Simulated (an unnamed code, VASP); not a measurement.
Si2Mo: VASP beside the unnamed code

```
Si Mo
1.0
    -1.60849    1.60849    3.93661
     1.60849   -1.60849    3.93661
     1.60849    1.60849   -3.93661
Si Mo
2 1
Direct
  0.33510 0.24806 0.91296
  0.66490 0.65185 0.98694
  0.00000 0.02930 0.02930
```

Change from the starting cell: mode 4 frozen in at -0.161 Å and mode 7 at -0.119 Å (largest displacements).

Alike in both runs: task single point; functional PBE; k mesh 18 × 18 × 18; occupations gaussian, width 0.15 eV; no spin polarisation.

```csv
,VASP,unnamed code
version,VASP 6.6.1,unnamed code
potentials or method,"VASP PAW PBE potentials, release 64 (Si, Mo_sv)","scalar-relativistic, plane waves, PAW"
plane-wave cutoff (eV),520,420
valence electrons in the cell,22,22
```

```tsv
	VASP	unnamed code	unnamed code less VASP
gap on the k mesh at the Fermi level (eV)	none	none	-
pressure (GPa)	6.2	6.1	-0.15
traceless stress, the component that is largest in VASP (GPa)	3.43	3.41	-0.026
rms of the force components (eV/Å)	1.203	1.200	-0.0035
```

Atom by atom the forces differ by 0.005 eV/Å (rms over components). A gap of «none» marks a metal or a gap that the smearing closes.

Cost of the runs:

- unnamed code: 44 s of wall time on 2 threads of an Arm Neoverse V2, started by `dft run input.yaml --threads 2 --pin off --max-ram 4096MiB --backend cpu --events-out ev --progress --plain --runs-dir out`.

Each time is that of a single run on a host shared with other jobs, which can slow it. A time includes anything else that the run computed. The unnamed code was a development build. These times show the scale of the cost.
